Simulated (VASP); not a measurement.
# WSeS in VASP: single point with r2SCAN+rVV10

Aim: the single point of WSeS with r2SCAN+rVV10.

All numbers are computed with VASP 6.6.1; they aren't measurements. Logs are shortened: lines on timing, memory, paths and dates and some standing lists are left out, and cuts for length are marked.

**1. The cell of the first run**

The cell holds a slab with vacuum, 3 atoms: a = 3.264 Å, b = 3.264 Å, c = 26.000 Å, α = 90.00°, β = 90.00°, γ = 120.00°.

**2. Single point, r2SCAN+rVV10**

File POSCAR:

```
WSeS
1.0
    3.2644167803      0.0000000000      0.0000000000
   -1.6322083901      2.8270678603      0.0000000000
    0.0000000000      0.0000000000     26.0000000000
S W Se
1 1 1
Direct
    0.6666666667      0.3333333333      0.2932857262
    0.3333333333      0.6666666667      0.3517266935
    0.6666666667      0.3333333333      0.4165753804
```

File INCAR.step1:

```
PREC = Accurate
ENCUT = 440
ISMEAR = 0
SIGMA = 0.04
LREAL = False
LASPH = True
NELM = 120
LDIPOL = True
IDIPOL = 3
DIPOL = 0.5 0.5 0.354
NBANDS = 20
GGA = PE
ALGO = Normal
EDIFF = 1E-5
LWAVE = True
LCHARG = False
GGA_COMPAT = False
NELMDL = -8
```

File INCAR.step2:

```
PREC = Accurate
ENCUT = 440
EDIFF = 1E-6
ISMEAR = 0
SIGMA = 0.04
LREAL = False
LASPH = True
NELM = 120
ALGO = Normal
ISIF = 2
LWAVE = False
LCHARG = True
LDIPOL = True
IDIPOL = 3
DIPOL = 0.5 0.5 0.354
METAGGA = R2SCAN
LMIXTAU = True
LUSE_VDW = True
IVDW_NL = 2
BPARAM = 11.95
CPARAM = 0.0093
LELF = True
LVHAR = True
LVACPOTAV = True
NBANDS = 20
ISTART = 1
GGA_COMPAT = False
```

File KPOINTS:

```
Automatic mesh
0
Gamma
  12 12 1
```

Potentials or basis: VASP PAW PBE potentials, release 64 (S, W_sv, Se).

On the command line:

```
> cat potpaw_PBE.64/S/POTCAR potpaw_PBE.64/W_sv/POTCAR potpaw_PBE.64/Se/POTCAR > POTCAR
> cp INCAR.step1 INCAR
> mpirun -np 1 vasp_std > vasp.out
> cp INCAR.step2 INCAR
> mpirun -np 1 vasp_std > vasp.out
```

OUTCAR:

```text
PREC = Accurate
   ENCUT = 440
   EDIFF = 1E-6
   ISMEAR = 0
   LREAL = False
   LASPH = True
   NELM = 120
   ISIF = 2
   METAGGA = R2SCAN
   IVDW_NL = 2
   BPARAM = 11.95
   ISTART = 1

 ion  position               nearest neighbor table
   1  0.667  0.333  0.293-   2 2.42   2 2.42   2 2.42
   2  0.333  0.667  0.352-   1 2.42   1 2.42   1 2.42   3 2.53   3 2.53   3 2.53
   3  0.667  0.333  0.417-   2 2.53   2 2.53   2 2.53

  LATTYP: Found a hexagonal cell.
 ALAT       =     3.2644167803
 C/A-ratio  =     7.9646692655

  Lattice vectors:

 A1 = (   3.2644167803,   0.0000000000,   0.0000000000)
 A2 = (  -1.6322083901,   2.8270678603,   0.0000000000)
 A3 = (   0.0000000000,   0.0000000000,  26.0000000000)

Analysis of symmetry for initial positions (statically):
=====================================================================
 Subroutine PRICEL returns:
 Original cell was already a primitive cell.

 Routine SETGRP: Setting up the symmetry group for a
 hexagonal supercell.

 Subroutine GETGRP returns: Found  6 space group operations
 (whereof  6 operations were pure point group operations)
 out of a pool of 24 trial point group operations.

The static configuration has the point symmetry C_3v.

Analysis of symmetry for dynamics (positions and initial velocities):
=====================================================================
 Subroutine PRICEL returns:
 Original cell was already a primitive cell.

 Routine SETGRP: Setting up the symmetry group for a
 hexagonal supercell.

 Subroutine GETGRP returns: Found  6 space group operations
 (whereof  6 operations were pure point group operations)
 out of a pool of 24 trial point group operations.

The dynamic configuration has the point symmetry C_3v.

 Subroutine INISYM returns: Found  6 space group operations
 (whereof  6 operations are pure point group operations),
 and found     1 'primitive' translations

----------------------------------------------------------------------------------------

                                     Primitive cell

  volume of cell :     239.9469

  direct lattice vectors                    reciprocal lattice vectors
     3.264416780  0.000000000  0.000000000     0.306333433  0.176861690  0.000000000
    -1.632208390  2.827067860  0.000000000     0.000000000  0.353723380  0.000000000
     0.000000000  0.000000000 26.000000000     0.000000000  0.000000000  0.038461538

  length of vectors
     3.264416780  3.264416780 26.000000000     0.353723380  0.353723380  0.038461538

  position of ions in fractional coordinates (direct lattice)
     0.666666667  0.333333333  0.293285726
     0.333333333  0.666666667  0.351726693
     0.666666667  0.333333333  0.416575380

  ion indices of the primitive-cell ions
   primitive index   ion index
                 1           1
                 2           2
                 3           3

----------------------------------------------------------------------------------------

 KPOINTS: Automatic mesh

Automatic generation of k-mesh.
 Grid dimensions read from file:
 generate k-points for:   12   12    1

 Generating k-lattice:

  Cartesian coordinates                     Fractional coordinates (reciprocal lattice)
     0.025527786  0.014738474  0.000000000     0.083333333  0.000000000  0.000000000
     0.000000000  0.029476948  0.000000000     0.000000000  0.083333333  0.000000000
     0.000000000  0.000000000  0.038461538     0.000000000  0.000000000  1.000000000

  Length of vectors
     0.029476948  0.029476948  0.038461538

  Shift w.r.t. Gamma in fractional coordinates (k-lattice)
     0.000000000  0.000000000  0.000000000

 Subroutine IBZKPT returns following result:
 ===========================================

 Found     19 irreducible k-points:

 Following reciprocal coordinates:
            Coordinates               Weight
  0.000000  0.000000  0.000000      1.000000
  0.083333  0.000000  0.000000      6.000000
  0.166667  0.000000  0.000000      6.000000
  0.250000  0.000000  0.000000      6.000000
  0.333333  0.000000  0.000000      6.000000
  0.416667  0.000000  0.000000      6.000000
[... 11 lines left out ...]
  0.333333  0.250000  0.000000     12.000000
  0.333333  0.333333  0.000000      2.000000
   k-points           NKPTS =     19   k-points in BZ     NKDIM =     19   number of bands    NBANDS=     20
   number of dos      NEDOS =    301   number of ions     NIONS =      3
   total plane-waves  NPLWV = 103680
   dimension x,y,z NGX =    24 NGY =   24 NGZ =  180
   dimension x,y,z NGXF=    48 NGYF=   48 NGZF=  360
   ions per type =               1   1   1
   NGX,Y,Z   is equivalent  to a cutoff of  12.22, 12.22, 11.51 a.u.
   NGXF,Y,Z  is equivalent  to a cutoff of  24.44, 24.44, 23.02 a.u.
 SYSTEM =  unknown system
   PREC   = accura    normal or accurate (medium, high low for compatibility)
   ISTART =      1    job   : 0-new  1-cont  2-samecut
   ICHARG =      0    charge: 1-file 2-atom 10-const
   ISPIN  =      1    spin polarized calculation?
   LNONCOLLINEAR =      F non collinear calculations
   LSORBIT =      F    spin-orbit coupling
   LASPH  =      T    aspherical Exc in radial PAW
   ENCUT  =  440.0 eV  32.34 Ry    5.69 a.u.   5.58  5.58 44.47*2*pi/ulx,y,z
   NELM   =    120;   NELMIN=  2; NELMDL=  0     # of ELM steps
   EDIFF  = 0.1E-05   stopping-criterion for ELM
   LREAL  =      F    real-space projection
   EDIFFG = 0.1E-04   stopping-criterion for IOM
   NSW    =      0    number of steps for IOM
   IBRION =     -1    ionic relax: 0-MD 1-quasi-New 2-CG
   NFREE  =      0    steps in history (QN), initial steepest desc. (CG)
   ISIF   =      2    stress and relaxation
   ISYM   =      2    0-nonsym 1-usesym 2-fastsym
   POTIM  = 0.5000    time-step for ionic-motion
   TEBEG  =    0.0;   TEEND  =   0.0 temperature during run
   PSTRESS=    0.0 pullay stress
   NELECT =      26.0000    total number of electrons
   NUPDOWN=      -1.0000    fix difference up-down
   EMIN   =  10.00;   EMAX   =-10.00  energy-range for DOS
   EFERMI =   0.00;   METHOD = LEGACY
   ISMEAR =     0;   SIGMA  =   0.04  broadening in eV -4-tet -1-fermi 0-gaus
   EFERMI_NEDOS =   21; number of points for ismear=-14 and -15
   IALGO  =     38    algorithm
   IMIX   =      4    mixing-type and parameters
     AMIX     =   0.40;   BMIX     =  1.00
     AMIX_MAG =   1.60;   BMIX_MAG =  1.00
  volume/ion in A,a.u.               =      79.98       539.75
  Fermi-wavevector in a.u.,A,eV,Ry     =   0.780478  1.474890  8.287942  0.609147
  Thomas-Fermi vector in A             =   1.883798
   LORBIT       =      0    0 simple, 1 ext, 2 COOP (PROOUT), +10 PAW based schemes
   METAGGA = R2SCAN    functional components
   LHFCALC =     F    Hartree Fock is set to
   AEXX    =    0.0000 exact exchange contribution
   IVDW_NL    =     2    kernel type
   BPARAM     =11.9500
   IVDW    =     0    specifies the selected vdW correction
   LEPSILON=     F    determine dielectric tensor
   LRPA    =     F    only Hartree local field effects (RPA)
 non-spin polarized calculation
 Gauss-broadening in eV      SIGMA  =   0.04
  energy-cutoff  :      440.00
  volume of cell :      239.95
 maximum number of plane-waves:      5105
 NGX is ok and might be reduce to    24
   NGX = 11   NGY = 11   NGZ = 89

 number of electron      26.0000002 magnetization

 dipolmoment           0.000000      0.000000     -0.034600 electrons x Angstroem

 Free energy of the ion-electron system (eV)
  ---------------------------------------------------
  ext. energy  EPLUGINS =         0.00000000
  ---------------------------------------------------
  free energy    TOTEN  =       -75.18815056 eV

  energy without entropy =      -75.18815056  energy(sigma->0) =      -75.18815056

 E-fermi :  -2.6174     XC(G=0):  -3.0368

 val. band max:       -2.8150026874   @ k =   0.0000   0.0000   0.0000
 cond. band min:      -1.1526618765   @ k =   0.3333   0.3333   0.0000
 fundamental gap:      1.6623408109
 Fermi energy:        -2.6173779177

 k-point     1 :       0.0000    0.0000    0.0000
  band No.  band energies     occupation
      1     -78.8343      2.00000
      2     -42.4082      2.00000
      3     -42.2952      2.00000
      4     -42.2952      2.00000
      5     -18.2781      2.00000
      6     -16.6709      2.00000
[... 12 lines left out ...]
     19       2.7387      0.00000
     20       3.0122      0.00000

 k-point     2 :       0.0833    0.0000    0.0000
  band No.  band energies     occupation
      1     -78.8334      2.00000
      2     -42.4047      2.00000
      3     -42.3139      2.00000
      4     -42.2996      2.00000
      5     -18.1673      2.00000
      6     -16.6244      2.00000
[... 12 lines left out ...]
     19       3.0060      0.00000
     20       3.1650      0.00000

 k-point     3 :       0.1667    0.0000    0.0000
  band No.  band energies     occupation
      1     -78.8309      2.00000
      2     -42.3952      2.00000
      3     -42.3646      2.00000
      4     -42.3114      2.00000
      5     -17.8505      2.00000
      6     -16.4928      2.00000
[... 12 lines left out ...]
     19       3.4728      0.00000
     20       3.5914      0.00000

 k-point     4 :       0.2500    0.0000    0.0000
  band No.  band energies     occupation
      1     -78.8276      2.00000
      2     -42.4331      2.00000
      3     -42.3820      2.00000
      4     -42.3276      2.00000
      5     -17.3771      2.00000
      6     -16.3003      2.00000
[... 314 lines left out ...]
 k-point    18 :       0.3333    0.2500    0.0000
  band No.  band energies     occupation
      1     -78.8198      2.00000
      2     -42.5209      2.00000
      3     -42.4385      2.00000
      4     -42.3509      2.00000
      5     -15.9769      2.00000
      6     -15.7409      2.00000
[... 12 lines left out ...]
     19       4.9525      0.00000
     20       6.5082      0.00000

 k-point    19 :       0.3333    0.3333    0.0000
  band No.  band energies     occupation
      1     -78.8193      2.00000
      2     -42.4998      2.00000
      3     -42.4710      2.00000
      4     -42.3491      2.00000
      5     -15.8856      2.00000
      6     -15.7002      2.00000
[... 12 lines left out ...]
     19       4.2042      0.00000
     20       6.8428      0.00000

------------------------ aborting loop because EDIFF is reached ----------------------------------------

  FORCE on cell =-STRESS in cart. coord.  units (eV):
  Direction    XX          YY          ZZ          XY          YZ          ZX
  --------------------------------------------------------------------------------------
  -------------------------------------------------------------------------------------
  Total       -0.7489837     -0.7489837      0.1704635     -0.0000000      0.0000000      0.0000000
  in kB       -5.0011255     -5.0011255      1.1382217     -0.0000000      0.0000000      0.0000000
  external PRESSURE =      -2.9546764 kB  Pullay stress =       0.0000000 kB

 VOLUME and BASIS-vectors are now :
 -----------------------------------------------------------------------------
  energy-cutoff  :      440.00
  volume of cell :      239.95
      direct lattice vectors                 reciprocal lattice vectors
     3.264416780  0.000000000  0.000000000     0.306333433  0.176861690  0.000000000
    -1.632208390  2.827067860  0.000000000     0.000000000  0.353723380  0.000000000
     0.000000000  0.000000000 26.000000000     0.000000000  0.000000000  0.038461538

 POSITION                                       TOTAL-FORCE (eV/Angst)
 -----------------------------------------------------------------------------------
      1.63221      0.94236      7.62543         0.000000     -0.000000     -0.033214
     -0.00000      1.88471      9.14489         0.000000      0.000000     -0.052832
      1.63221      0.94236     10.83096        -0.000000      0.000000      0.086046
 -----------------------------------------------------------------------------------
    total drift:                                0.000000     -0.000000      0.000505

  FREE ENERGIE OF THE ION-ELECTRON SYSTEM (eV)
  ---------------------------------------------------
  free  energy   TOTEN  =       -75.1881505612 eV

  energy  without entropy=      -75.1881505612  energy(sigma->0) =      -75.18815056

 vacuum level on the upper side and lower side of the slab         2.475         3.154
```

It took 12 min on 1 thread of Intel Xeon (Emerald Rapids), shared host; peak memory 0.76 GiB.

Results:

- Free energy: -75.1882 eV
- Largest force: 0.086 eV/Å
- Band gap on the k mesh: 1.66 eV (least direct gap 1.72 eV)

Forces on the atoms (eV/Å):
```
S    0.000  0.000 -0.033
W    0.000  0.000 -0.053
Se   0.000  0.000  0.086
```

Levels at points of the mesh, in eV from the valence-band top:
| k point | band 11 | band 12 | band 13 | band 14 | band 15 | band 16 |
| --- | --- | --- | --- | --- | --- | --- |
| (0.00, 0.00, 0.00) | -1.53 | -1.53 | 0.00 | 3.01 | 3.01 | 3.27 |
| (0.50, 0.00, 0.00) | -2.23 | -1.29 | -0.99 | 2.65 | 3.05 | 4.12 |

Caveat: the PAW data sets were made with another functional, which shifts forces and pressure a little; spin-orbit coupling is left out, which moves the levels of the heavy elements.
